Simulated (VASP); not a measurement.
# Ni (P-1) in VASP: single point with PBE

Aim: the single point of Ni with PBE.

Everything below comes from runs of VASP 6.6.1. Logs are shortened: lines on timing, memory, paths and dates and some standing lists are left out, and cuts for length are marked.

### 1 The cell of the first run

The typed cell holds 2 atoms: a = 3.713 Å, b = 3.940 Å, c = 5.019 Å, α = 90.51°, β = 89.21°, γ = 121.74°.

### 2 Single point, PBE, collinear spin, ferromagnetic start

Input file INCAR:

```
PREC = Accurate
ENCUT = 600
EDIFF = 1E-6
ISMEAR = -1
SIGMA = 0.15
LREAL = F
LASPH = T
NELM = 200
ALGO = Normal
ISIF = 2
LWAVE = F
LCHARG = T
ISPIN = 2
MAGMOM = 2 2
LORBIT = 11
LMAXMIX = 4
GGA = PE
LELF = T
LVHAR = T
NBANDS = 21
GGA_COMPAT = F
```

Input file KPOINTS:

```
Automatic mesh
0
Gamma
  2 2 2
  0.5 0.5 0.5
```

Input file POSCAR:

```
Ni
1.0
    3.7113450000     -0.1220410000      0.0254050000
   -1.9613630000      3.4170060000     -0.0170290000
    0.0345820000     -0.0068010000      5.0184110000
Ni
2
Direct
    0.4733660000      0.6135630000      0.9647200000
    0.8913390000      1.2931010000      0.9342010000
```

Potentials or basis: VASP PAW PBE potentials, release 64 (Ni).

The run is started by

```bash
cat potpaw_PBE.64/Ni/POTCAR > POTCAR
mpirun -np 1 vasp_std > vasp.out
```

OUTCAR:

```text
PREC = Accurate
   ENCUT = 600
   EDIFF = 1E-6
   ISMEAR = -1
   LREAL = F
   LASPH = T
   NELM = 200
   ISIF = 2
   ISPIN = 2
   LORBIT = 11
   GGA = PE

 ion  position               nearest neighbor table
   1  0.473  0.614  0.965-   2 1.85   2 2.29   2 2.47
   2  0.891  0.293  0.934-   1 1.85   1 2.29   1 2.47

  LATTYP: Found a triclinic cell.
 ALAT       =     3.7134379123
 B/A-ratio  =     2.1836594215
 C/A-ratio  =     1.0609965389
 COS(alpha) =     0.0014662652
 COS(beta)  =     0.5260664916
 COS(gamma) =     0.6688123714

  Lattice vectors:

 A1 = (   3.7113450000,  -0.1220410000,   0.0254050000)
 A2 = (   5.4959090000,   3.1661230000,   5.0521920000)
 A3 = (   1.9613630000,  -3.4170060000,   0.0170290000)

Analysis of symmetry for initial positions (statically):
=====================================================================
 Subroutine PRICEL returns:
 Original cell was already a primitive cell.

 Routine SETGRP: Setting up the symmetry group for a
 triclinic supercell.

 Subroutine GETGRP returns: Found  2 space group operations
 (whereof  1 operations were pure point group operations)
 out of a pool of  2 trial point group operations.

The static configuration has the point symmetry C_1 .
 The point group associated with its full space group is S_2 .

Analysis of symmetry for dynamics (positions and initial velocities):
=====================================================================
 Subroutine PRICEL returns:
 Original cell was already a primitive cell.

 Routine SETGRP: Setting up the symmetry group for a
 triclinic supercell.

 Subroutine GETGRP returns: Found  2 space group operations
 (whereof  1 operations were pure point group operations)
 out of a pool of  2 trial point group operations.

The dynamic configuration has the point symmetry C_1 .
 The point group associated with its full space group is S_2 .

Analysis of structural, dynamic, and magnetic symmetry:
=====================================================================
 Subroutine PRICEL returns:
 Original cell was already a primitive cell.

 Routine SETGRP: Setting up the symmetry group for a
 triclinic supercell.

 Subroutine GETGRP returns: Found  2 space group operations
 (whereof  1 operations were pure point group operations)
 out of a pool of  2 trial point group operations.

The overall configuration has the point symmetry C_1 .
 The point group associated with its full space group is S_2 .

 Subroutine INISYM returns: Found  2 space group operations
 (whereof  1 operations are pure point group operations),
 and found     1 'primitive' translations

----------------------------------------------------------------------------------------

                                     Primitive cell

  volume of cell :      62.4377

  direct lattice vectors                    reciprocal lattice vectors
     3.711345000 -0.122041000  0.025405000     0.274639124  0.157634615 -0.001678917
    -1.961363000  3.417006000 -0.017029000     0.009806247  0.298284329  0.000336663
     0.034582000 -0.006801000  5.018411000    -0.001357046  0.000214167  0.199275903

  length of vectors
     3.713437912  3.939944772  5.018534760     0.316667237  0.298445668  0.199280639

  position of ions in fractional coordinates (direct lattice)
     0.473366000  0.613563000  0.964720000
     0.891339000  0.293101000  0.934201000

  ion indices of the primitive-cell ions
   primitive index   ion index
                 1           1
                 2           2

----------------------------------------------------------------------------------------

 KPOINTS: Automatic mesh

Automatic generation of k-mesh.
 Grid dimensions read from file:
 generate k-points for:    2    2    2

 Generating k-lattice:

  Cartesian coordinates                     Fractional coordinates (reciprocal lattice)
     0.137319562  0.078817308 -0.000839459     0.500000000  0.000000000  0.000000000
     0.004903123  0.149142165  0.000168331    -0.000000000  0.500000000 -0.000000000
    -0.000678523  0.000107083  0.099637952    -0.000000000  0.000000000  0.500000000

  Length of vectors
     0.158333618  0.149222834  0.099640320

  Shift w.r.t. Gamma in fractional coordinates (k-lattice)
     0.500000000  0.500000000  0.500000000

 Subroutine IBZKPT returns following result:
 ===========================================

 Found      4 irreducible k-points:

 Following reciprocal coordinates:
            Coordinates               Weight
  0.250000  0.250000  0.250000      2.000000
 -0.250000  0.250000  0.250000      2.000000
  0.250000 -0.250000  0.250000      2.000000
 -0.250000 -0.250000  0.250000      2.000000
   k-points           NKPTS =      4   k-points in BZ     NKDIM =      4   number of bands    NBANDS=     21
   number of dos      NEDOS =    301   number of ions     NIONS =      2
   total plane-waves  NPLWV =  38400
   dimension x,y,z NGX =    30 NGY =   32 NGZ =   40
   dimension x,y,z NGXF=    60 NGYF=   64 NGZF=   80
   ions per type =               2
   NGX,Y,Z   is equivalent  to a cutoff of  13.43, 13.50, 13.25 a.u.
   NGXF,Y,Z  is equivalent  to a cutoff of  26.86, 27.00, 26.50 a.u.
 SYSTEM =  unknown system
   PREC   = accura    normal or accurate (medium, high low for compatibility)
   ISTART =      0    job   : 0-new  1-cont  2-samecut
   ICHARG =      2    charge: 1-file 2-atom 10-const
   ISPIN  =      2    spin polarized calculation?
   LNONCOLLINEAR =      F non collinear calculations
   LSORBIT =      F    spin-orbit coupling
   LASPH  =      T    aspherical Exc in radial PAW
   ENCUT  =  600.0 eV  44.10 Ry    6.64 a.u.   7.42  7.87 10.02*2*pi/ulx,y,z
   NELM   =    200;   NELMIN=  2; NELMDL= -5     # of ELM steps
   EDIFF  = 0.1E-05   stopping-criterion for ELM
   LREAL  =      F    real-space projection
   EDIFFG = 0.1E-04   stopping-criterion for IOM
   NSW    =      0    number of steps for IOM
   IBRION =     -1    ionic relax: 0-MD 1-quasi-New 2-CG
   NFREE  =      0    steps in history (QN), initial steepest desc. (CG)
   ISIF   =      2    stress and relaxation
   ISYM   =      2    0-nonsym 1-usesym 2-fastsym
   POTIM  = 0.5000    time-step for ionic-motion
   TEBEG  =    0.0;   TEEND  =   0.0 temperature during run
   PSTRESS=    0.0 pullay stress
   NELECT =      20.0000    total number of electrons
   NUPDOWN=      -1.0000    fix difference up-down
   EMIN   =  10.00;   EMAX   =-10.00  energy-range for DOS
   EFERMI =   0.00;   METHOD = LEGACY
   ISMEAR =    -1;   SIGMA  =   0.15  broadening in eV -4-tet -1-fermi 0-gaus
   EFERMI_NEDOS =   21; number of points for ismear=-14 and -15
   IALGO  =     38    algorithm
   IMIX   =      4    mixing-type and parameters
     AMIX     =   0.40;   BMIX     =  1.00
     AMIX_MAG =   1.60;   BMIX_MAG =  1.00
  volume/ion in A,a.u.               =      31.22       210.68
  Fermi-wavevector in a.u.,A,eV,Ry     =   1.120132  2.116743 17.071178  1.254696
  Thomas-Fermi vector in A             =   2.256776
   LORBIT       =     11    0 simple, 1 ext, 2 COOP (PROOUT), +10 PAW based schemes
   GGA     = PE    functional components
   LHFCALC =     F    Hartree Fock is set to
   AEXX    =    0.0000 exact exchange contribution
   IVDW    =     0    specifies the selected vdW correction
   LEPSILON=     F    determine dielectric tensor
   LRPA    =     F    only Hartree local field effects (RPA)
 spin polarized calculation
  energy-cutoff  :      600.00
  volume of cell :       62.44
 maximum number of plane-waves:      2090
 NGX is ok and might be reduce to    30

 number of electron      20.0000004 magnetization       1.8309894

 Free energy of the ion-electron system (eV)
  ---------------------------------------------------
  ext. energy  EPLUGINS =         0.00000000
  ---------------------------------------------------
  free energy    TOTEN  =        -6.55765506 eV

  energy without entropy =       -6.30399142  energy(sigma->0) =       -6.43082324

 E-fermi :   0.2122     XC(G=0):  -7.1985

 val. band max:        0.1652302344   @ k =   0.2500   0.2500   0.2500
 cond. band min:       0.4993472351   @ k =   0.2500   0.2500   0.2500
 fundamental gap:      0.3341170007
 Fermi energy:         0.2121837116

 spin component 1

 k-point     1 :       0.2500    0.2500    0.2500
  band No.  band energies     occupation
      1      -4.0190      1.00000
      2      -3.6141      1.00000
      3      -3.2121      1.00000
      4      -2.2565      1.00000
      5      -2.0348      1.00000
      6      -1.4722      0.99999
[... 13 lines left out ...]
     20      14.3603      0.00000
     21      15.2945      0.00000
[... 49 lines left out ...]
 k-point     4 :      -0.2500   -0.2500    0.2500
  band No.  band energies     occupation
      1      -4.0185      1.00000
      2      -3.6154      1.00000
      3      -3.2088      1.00000
      4      -2.2743      1.00000
      5      -2.0215      1.00000
      6      -1.4347      0.99998
[... 13 lines left out ...]
     20      14.2855      0.00000
     21      15.2119      0.00000
 Fermi energy:         0.2121837116

 spin component 2

 k-point     1 :       0.2500    0.2500    0.2500
  band No.  band energies     occupation
      1      -3.2481      1.00000
      2      -2.8409      1.00000
      3      -2.1875      1.00000
      4      -1.7817      1.00000
      5      -1.2418      0.99994
      6      -0.7574      0.99844
[... 13 lines left out ...]
     20      14.4918      0.00000
     21      15.4060      0.00000
[... 49 lines left out ...]
 k-point     4 :      -0.2500   -0.2500    0.2500
  band No.  band energies     occupation
      1      -3.2478      1.00000
      2      -2.8426      1.00000
      3      -2.1712      1.00000
      4      -1.8086      1.00000
      5      -1.2352      0.99994
      6      -0.7092      0.99786
[... 13 lines left out ...]
     20      14.3991      0.00000
     21      15.3463      0.00000

------------------------ aborting loop because EDIFF is reached ----------------------------------------

  FORCE on cell =-STRESS in cart. coord.  units (eV):
  Direction    XX          YY          ZZ          XY          YZ          ZX
  --------------------------------------------------------------------------------------
  -------------------------------------------------------------------------------------
  Total        3.7082330      1.9786389     -0.1542321      7.3036697      0.5683184      0.8357201
  in kB       95.1548590     50.7727266     -3.9576611    187.4153138     14.5832951     21.4449384
  external PRESSURE =      47.3233081 kB  Pullay stress =       0.0000000 kB

 VOLUME and BASIS-vectors are now :
 -----------------------------------------------------------------------------
  energy-cutoff  :      600.00
  volume of cell :       62.44
      direct lattice vectors                 reciprocal lattice vectors
     3.711345000 -0.122041000  0.025405000     0.274639124  0.157634615 -0.001678917
    -1.961363000  3.417006000 -0.017029000     0.009806247  0.298284329  0.000336663
     0.034582000 -0.006801000  5.018411000    -0.001357046  0.000214167  0.199275903

 POSITION                                       TOTAL-FORCE (eV/Angst)
 -----------------------------------------------------------------------------------
      0.58677      2.03222      4.84294         5.317580      3.403462      0.652218
      2.76550      0.88639      4.70586        -5.317580     -3.403462     -0.652218
 -----------------------------------------------------------------------------------
    total drift:                               -0.000034      0.000001      0.000024

  FREE ENERGIE OF THE ION-ELECTRON SYSTEM (eV)
  ---------------------------------------------------
  free  energy   TOTEN  =        -6.5576550641 eV

  energy  without entropy=       -6.3039914156  energy(sigma->0) =       -6.43082324

 total charge

# of ion       s       p       d       tot
------------------------------------------
    1        0.562   0.272   8.396   9.229
    2        0.562   0.272   8.396   9.229
--------------------------------------------------
tot          1.124   0.543  16.791  18.459

 magnetization (x)

# of ion       s       p       d       tot
------------------------------------------
    1        0.009   0.002   0.889   0.901
    2        0.009   0.002   0.889   0.901
--------------------------------------------------
tot          0.019   0.005   1.779   1.802
```

It took 21 s on 1 thread of Intel Xeon 8481C, shared host; peak memory 0.21 GiB.

What came out:

* Free energy: -6.5577 eV
* Pressure: 4.7 GPa
* Largest force: 6.347 eV/Å
* Net moment: 1.83 μB per cell
* Site moments: Ni +0.90 μB
* Valence electrons inside the program's atomic spheres: Ni 9.23

Forces on the atoms (eV/Å):
```
Ni   5.318  3.403  0.652
Ni  -5.318 -3.403 -0.652
```

Levels at points of the mesh, in eV from the Fermi level:
Spin up:
| k point | band 9 | band 10 | band 11 | band 12 | band 13 | band 14 |
| --- | --- | --- | --- | --- | --- | --- |
| (0.25, 0.25, 0.25) | -0.89 | -0.57 | -0.28 | 1.62 | 3.41 | 4.52 |
Spin down:
| k point | band 5 | band 6 | band 7 | band 8 | band 9 | band 10 | band 11 | band 12 | band 13 | band 14 |
| --- | --- | --- | --- | --- | --- | --- | --- | --- | --- | --- |
| (0.25, 0.25, 0.25) | -1.45 | -0.97 | -0.50 | -0.30 | -0.05 | 0.29 | 0.64 | 1.90 | 3.65 | 4.69 |

Caveat: the k points lie up to 0.94 Å⁻¹ apart, too coarse for converged energies, forces and pressures; forces of over 1 eV/Å act on the atoms, so gaps and moduli don't describe the material at rest.
